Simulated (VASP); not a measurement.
# WS2 (P6_3/mmc) in VASP: further runs

The runs below take WS2 through single point, with PBE.

Program: VASP 6.6.1. These are calculated values, not measurements. Logs are shortened: lines on timing, memory, paths and dates and some standing lists are left out, and cuts for length are marked.

## Step 1: The cell of the first run

The structure is hexagonal, space group P6_3/mmc (No. 194). The conventional cell has a = 3.180 Å, b = 3.180 Å, c = 12.500 Å, α = 90.00°, β = 90.00°, γ = 120.00°. W (site symmetry -6m2) has 6 S at 2.41 Å and 6 W at 3.18 Å within 3.2 Å. Within 3.2 Å of S (site symmetry 3m) lie 3 W at 2.41 Å and 7 S at 3.12 to 3.18 Å.

## Step 2: Single point, PBE

INCAR reads:

```
SYSTEM = WS2
ALGO = Normal
EDIFF = 1E-6
ENCUT = 500
GGA = PE
GGA_COMPAT = .FALSE.
ISIF = 2
ISMEAR = 1
LASPH = .TRUE.
LCHARG = .FALSE.
LREAL = .FALSE.
LWAVE = .FALSE.
NBANDS = 35
NELM = 120
PREC = Accurate
SIGMA = 0.1
```

KPOINTS reads:

```
k-points
0
G
  8 8 2
  0 0 0
```

POSCAR reads:

```
WS2
1.0
    3.1800000000      0.0000000000      0.0000000000
   -1.5900000000      2.7539610000      0.0000000000
    0.0000000000      0.0000000000     12.5000000000
W S
2 4
Direct
    0.3333333333      0.6666666667      0.2500000000
    0.6666666667      0.3333333333      0.7500000000
    0.3333333333      0.6666666667      0.6250000000
    0.6666666667      0.3333333333      0.1250000000
    0.3333333333      0.6666666667      0.8750000000
    0.6666666667      0.3333333333      0.3750000000
```

Potentials or basis: VASP PAW PBE potentials, release 64 (W_sv, S).

Run with:

```
> cat potpaw_PBE.64/W_sv/POTCAR potpaw_PBE.64/S/POTCAR > POTCAR
> mpirun -np 1 vasp_std > vasp.out
```

OUTCAR:

```text
SYSTEM = WS2
   EDIFF = 1E-6
   ENCUT = 500
   GGA = PE
   ISIF = 2
   ISMEAR = 1
   LASPH = .TRUE.
   LREAL = .FALSE.
   NELM = 120
   PREC = Accurate

 ion  position               nearest neighbor table
   1  0.333  0.667  0.250-   4 2.41   6 2.41   4 2.41   6 2.41   4 2.41   6 2.41
   2  0.667  0.333  0.750-   3 2.41   5 2.41   3 2.41   5 2.41   3 2.41   5 2.41
   3  0.333  0.667  0.625-   2 2.41   2 2.41   2 2.41
   4  0.667  0.333  0.125-   1 2.41   1 2.41   1 2.41
   5  0.333  0.667  0.875-   2 2.41   2 2.41   2 2.41
   6  0.667  0.333  0.375-   1 2.41   1 2.41   1 2.41

  LATTYP: Found a hexagonal cell.
 ALAT       =     3.1800000000
 C/A-ratio  =     3.9308176101

  Lattice vectors:

 A1 = (   3.1800000000,   0.0000000000,   0.0000000000)
 A2 = (  -1.5900000000,   2.7539610000,   0.0000000000)
 A3 = (   0.0000000000,   0.0000000000,  12.5000000000)

Analysis of symmetry for initial positions (statically):
=====================================================================
 Subroutine PRICEL returns:
 Original cell was already a primitive cell.

 Routine SETGRP: Setting up the symmetry group for a
 hexagonal supercell.

 Subroutine GETGRP returns: Found 24 space group operations
 (whereof 12 operations were pure point group operations)
 out of a pool of 24 trial point group operations.

The static configuration has the point symmetry D_3d.
 The point group associated with its full space group is D_6h.

Analysis of symmetry for dynamics (positions and initial velocities):
=====================================================================
 Subroutine PRICEL returns:
 Original cell was already a primitive cell.

 Routine SETGRP: Setting up the symmetry group for a
 hexagonal supercell.

 Subroutine GETGRP returns: Found 24 space group operations
 (whereof 12 operations were pure point group operations)
 out of a pool of 24 trial point group operations.

The dynamic configuration has the point symmetry D_3d.
 The point group associated with its full space group is D_6h.

 Subroutine INISYM returns: Found 24 space group operations
 (whereof 12 operations are pure point group operations),
 and found     1 'primitive' translations

----------------------------------------------------------------------------------------

                                     Primitive cell

  volume of cell :     109.4699

  direct lattice vectors                    reciprocal lattice vectors
     3.180000000  0.000000000  0.000000000     0.314465409  0.181556674  0.000000000
    -1.590000000  2.753961000  0.000000000     0.000000000  0.363113348  0.000000000
     0.000000000  0.000000000 12.500000000     0.000000000  0.000000000  0.080000000

  length of vectors
     3.180000000  3.180000187 12.500000000     0.363113370  0.363113348  0.080000000

  position of ions in fractional coordinates (direct lattice)
     0.333333333  0.666666667  0.250000000
     0.666666667  0.333333333  0.750000000
     0.333333333  0.666666667  0.625000000
     0.666666667  0.333333333  0.125000000
     0.333333333  0.666666667  0.875000000
     0.666666667  0.333333333  0.375000000

  ion indices of the primitive-cell ions
   primitive index   ion index
                 1           1
                 2           2
                 3           3
                 4           4
                 5           5
                 6           6

----------------------------------------------------------------------------------------

 KPOINTS: k-points

Automatic generation of k-mesh.
 Grid dimensions read from file:
 generate k-points for:    8    8    2

 Generating k-lattice:

  Cartesian coordinates                     Fractional coordinates (reciprocal lattice)
     0.039308176  0.022694584  0.000000000     0.125000000  0.000000000  0.000000000
     0.000000000  0.045389169  0.000000000     0.000000000  0.125000000  0.000000000
     0.000000000  0.000000000  0.040000000     0.000000000  0.000000000  0.500000000

  Length of vectors
     0.045389171  0.045389169  0.040000000

  Shift w.r.t. Gamma in fractional coordinates (k-lattice)
     0.000000000  0.000000000  0.000000000

 Subroutine IBZKPT returns following result:
 ===========================================

 Found     20 irreducible k-points:

 Following reciprocal coordinates:
            Coordinates               Weight
  0.000000  0.000000  0.000000      1.000000
  0.125000  0.000000  0.000000      6.000000
  0.250000  0.000000  0.000000      6.000000
  0.375000  0.000000  0.000000      6.000000
  0.500000  0.000000  0.000000      3.000000
  0.125000  0.125000  0.000000      6.000000
[... 12 lines left out ...]
  0.250000  0.250000  0.500000      6.000000
  0.375000  0.250000  0.500000      6.000000
   k-points           NKPTS =     20   k-points in BZ     NKDIM =     20   number of bands    NBANDS=     35
   number of dos      NEDOS =    301   number of ions     NIONS =      6
   total plane-waves  NPLWV =  55296
   dimension x,y,z NGX =    24 NGY =   24 NGZ =   96
   dimension x,y,z NGXF=    48 NGYF=   48 NGZF=  192
   ions per type =               2   4
   NGX,Y,Z   is equivalent  to a cutoff of  12.55, 12.55, 12.77 a.u.
   NGXF,Y,Z  is equivalent  to a cutoff of  25.09, 25.09, 25.54 a.u.
 SYSTEM =  WS2
   PREC   = accura    normal or accurate (medium, high low for compatibility)
   ISTART =      0    job   : 0-new  1-cont  2-samecut
   ICHARG =      2    charge: 1-file 2-atom 10-const
   ISPIN  =      1    spin polarized calculation?
   LNONCOLLINEAR =      F non collinear calculations
   LSORBIT =      F    spin-orbit coupling
   LASPH  =      T    aspherical Exc in radial PAW
   ENCUT  =  500.0 eV  36.75 Ry    6.06 a.u.   5.80  5.80 22.79*2*pi/ulx,y,z
   NELM   =    120;   NELMIN=  2; NELMDL= -5     # of ELM steps
   EDIFF  = 0.1E-05   stopping-criterion for ELM
   LREAL  =      F    real-space projection
   EDIFFG = 0.1E-04   stopping-criterion for IOM
   NSW    =      0    number of steps for IOM
   IBRION =     -1    ionic relax: 0-MD 1-quasi-New 2-CG
   NFREE  =      0    steps in history (QN), initial steepest desc. (CG)
   ISIF   =      2    stress and relaxation
   ISYM   =      2    0-nonsym 1-usesym 2-fastsym
   POTIM  = 0.5000    time-step for ionic-motion
   TEBEG  =    0.0;   TEEND  =   0.0 temperature during run
   PSTRESS=    0.0 pullay stress
   NELECT =      52.0000    total number of electrons
   NUPDOWN=      -1.0000    fix difference up-down
   EMIN   =  10.00;   EMAX   =-10.00  energy-range for DOS
   EFERMI =   0.00;   METHOD = LEGACY
   ISMEAR =     1;   SIGMA  =   0.10  broadening in eV -4-tet -1-fermi 0-gaus
   EFERMI_NEDOS =   21; number of points for ismear=-14 and -15
   IALGO  =     38    algorithm
   IMIX   =      4    mixing-type and parameters
     AMIX     =   0.40;   BMIX     =  1.00
     AMIX_MAG =   1.60;   BMIX_MAG =  1.00
  volume/ion in A,a.u.               =      18.24       123.12
  Fermi-wavevector in a.u.,A,eV,Ry     =   1.277353  2.413847 22.199687  1.631631
  Thomas-Fermi vector in A             =   2.409957
   LORBIT       =      0    0 simple, 1 ext, 2 COOP (PROOUT), +10 PAW based schemes
   GGA     = PE    functional components
   LHFCALC =     F    Hartree Fock is set to
   AEXX    =    0.0000 exact exchange contribution
   IVDW    =     0    specifies the selected vdW correction
   LEPSILON=     F    determine dielectric tensor
   LRPA    =     F    only Hartree local field effects (RPA)
 non-spin polarized calculation
 Methfessel and Paxton  Order N= 1 SIGMA  =   0.10
  energy-cutoff  :      500.00
  volume of cell :      109.47
 maximum number of plane-waves:      2798
 NGX is ok and might be reduce to    24

 number of electron      52.0000006 magnetization

 Free energy of the ion-electron system (eV)
  ---------------------------------------------------
  ext. energy  EPLUGINS =         0.00000000
  ---------------------------------------------------
  free energy    TOTEN  =       -47.28006068 eV

  energy without entropy =      -47.28010598  energy(sigma->0) =      -47.28007578

 E-fermi :   7.2046     XC(G=0): -10.7732

 val. band max:        7.1203701526   @ k =   0.0000   0.0000   0.0000
 cond. band min:       8.3244129397   @ k =   0.2500   0.1250   0.0000
 fundamental gap:      1.2040427872
 Fermi energy:         7.2045580479

 k-point     1 :       0.0000    0.0000    0.0000
  band No.  band energies     occupation
      1     -67.5160      2.00000
      2     -67.5160      2.00000
      3     -31.7551      2.00000
      4     -31.7551      2.00000
      5     -31.6062      2.00000
      6     -31.6062      2.00000
[... 27 lines left out ...]
     34       9.6261      0.00000
     35      11.7522      0.00000

 k-point     2 :       0.1250    0.0000    0.0000
  band No.  band energies     occupation
      1     -67.5135      2.00000
      2     -67.5135      2.00000
      3     -31.7461      2.00000
      4     -31.7460      2.00000
      5     -31.6564      2.00000
      6     -31.6564      2.00000
[... 27 lines left out ...]
     34       9.8622      0.00000
     35      12.8167      0.00000

 k-point     3 :       0.2500    0.0000    0.0000
  band No.  band energies     occupation
      1     -67.5075      2.00000
      2     -67.5075      2.00000
      3     -31.7759      2.00000
      4     -31.7759      2.00000
      5     -31.7242      2.00000
      6     -31.7241      2.00000
[... 27 lines left out ...]
     34      10.7082      0.00000
     35      13.8660      0.00000

 k-point     4 :       0.3750    0.0000    0.0000
  band No.  band energies     occupation
      1     -67.5016      2.00000
      2     -67.5015      2.00000
      3     -31.8930      2.00000
      4     -31.8929      2.00000
      5     -31.7021      2.00000
      6     -31.7021      2.00000
[... 27 lines left out ...]
     34      11.2747      0.00000
     35      12.3283      0.00000

 k-point     5 :       0.5000    0.0000    0.0000
  band No.  band energies     occupation
      1     -67.4991      2.00000
      2     -67.4991      2.00000
      3     -31.9408      2.00000
      4     -31.9408      2.00000
      5     -31.6930      2.00000
      6     -31.6930      2.00000
[... 486 lines left out ...]
 k-point    18 :       0.3750    0.1250    0.5000
  band No.  band energies     occupation
      1     -67.4991      2.00000
      2     -67.4991      2.00000
      3     -31.9150      2.00000
      4     -31.9150      2.00000
      5     -31.7123      2.00000
      6     -31.7123      2.00000
[... 27 lines left out ...]
     34      11.1197      0.00000
     35      12.4977      0.00000

 k-point    19 :       0.2500    0.2500    0.5000
  band No.  band energies     occupation
      1     -67.4991      2.00000
      2     -67.4991      2.00000
      3     -31.8793      2.00000
      4     -31.8793      2.00000
      5     -31.7490      2.00000
      6     -31.7490      2.00000
[... 27 lines left out ...]
     34      11.6267      0.00000
     35      13.4867      0.00000

 k-point    20 :       0.3750    0.2500    0.5000
  band No.  band energies     occupation
      1     -67.4973      2.00000
      2     -67.4973      2.00000
      3     -31.8831      2.00000
      4     -31.8831      2.00000
      5     -31.7879      2.00000
      6     -31.7879      2.00000
[... 27 lines left out ...]
     34      11.7680      0.00000
     35      13.0744      0.00000

------------------------ aborting loop because EDIFF is reached ----------------------------------------

  FORCE on cell =-STRESS in cart. coord.  units (eV):
  Direction    XX          YY          ZZ          XY          YZ          ZX
  --------------------------------------------------------------------------------------
  -------------------------------------------------------------------------------------
  Total        1.1066731      1.1066733      2.3720985     -0.0000000      0.0000000      0.0000000
  in kB       16.1970162     16.1970187     34.7174956     -0.0000000      0.0000000      0.0000000
  external PRESSURE =      22.3705102 kB  Pullay stress =       0.0000000 kB

 VOLUME and BASIS-vectors are now :
 -----------------------------------------------------------------------------
  energy-cutoff  :      500.00
  volume of cell :      109.47
      direct lattice vectors                 reciprocal lattice vectors
     3.180000000  0.000000000  0.000000000     0.314465409  0.181556674  0.000000000
    -1.590000000  2.753961000  0.000000000     0.000000000  0.363113348  0.000000000
     0.000000000  0.000000000 12.500000000     0.000000000  0.000000000  0.080000000

 POSITION                                       TOTAL-FORCE (eV/Angst)
 -----------------------------------------------------------------------------------
     -0.00000      1.83597      3.12500        -0.000000     -0.000000      0.000000
      1.59000      0.91799      9.37500        -0.000000      0.000000      0.000000
     -0.00000      1.83597      7.81250         0.000000     -0.000000     -0.132328
      1.59000      0.91799      1.56250        -0.000000     -0.000000     -0.132328
     -0.00000      1.83597     10.93750         0.000000     -0.000000      0.132328
      1.59000      0.91799      4.68750         0.000000     -0.000000      0.132328
 -----------------------------------------------------------------------------------
    total drift:                               -0.000000      0.000000     -0.000000

  FREE ENERGIE OF THE ION-ELECTRON SYSTEM (eV)
  ---------------------------------------------------
  free  energy   TOTEN  =       -47.2800606784 eV

  energy  without entropy=      -47.2801059781  energy(sigma->0) =      -47.28007578
```

Run time: 52 s. Hardware: 1 thread of Intel Xeon (Emerald Rapids), shared host; peak memory 0.25 GiB.

What came out:

```
Free energy            : -47.2801 eV
Pressure               : 2.2 GPa
Largest force          : 0.132 eV/Å
Band gap on the k mesh : 1.20 eV (least direct gap 2.19 eV)
```

Forces on the atoms (eV/Å):
```
W    0.000  0.000  0.000
W    0.000  0.000  0.000
S    0.000  0.000 -0.132
S    0.000  0.000 -0.132
S    0.000  0.000  0.132
S    0.000  0.000  0.132
```

Levels at points of the mesh, in eV from the valence-band top:
| k point | band 22 | band 23 | band 24 | band 25 | band 26 | band 27 | band 28 | band 29 | band 30 | band 31 |
| --- | --- | --- | --- | --- | --- | --- | --- | --- | --- | --- |
| (0.00, 0.00, 0.00) | -2.25 | -2.25 | -1.57 | -1.08 | 0.00 | 2.26 | 2.26 | 2.27 | 2.27 | 2.35 |
| (0.50, 0.00, 0.00) | -2.70 | -2.01 | -1.85 | -1.66 | -1.50 | 2.22 | 2.25 | 2.57 | 2.79 | 3.14 |
| (0.00, 0.00, 0.50) | -2.27 | -2.27 | -2.27 | -0.30 | -0.30 | 2.25 | 2.25 | 2.25 | 2.25 | 2.44 |
| (0.50, 0.00, 0.50) | -2.81 | -1.93 | -1.93 | -1.57 | -1.57 | 2.23 | 2.23 | 2.70 | 2.70 | 3.43 |

Caveat: spin-orbit coupling is left out, which moves the levels of the heavy elements; this functional lacks dispersion, which binds layers or chains, so the pressure and a relaxed spacing across them are unreliable. Expect the measured gap to be larger: semilocal functionals such as PBE lack the derivative discontinuity.

(Continued in part 2 of 2.)
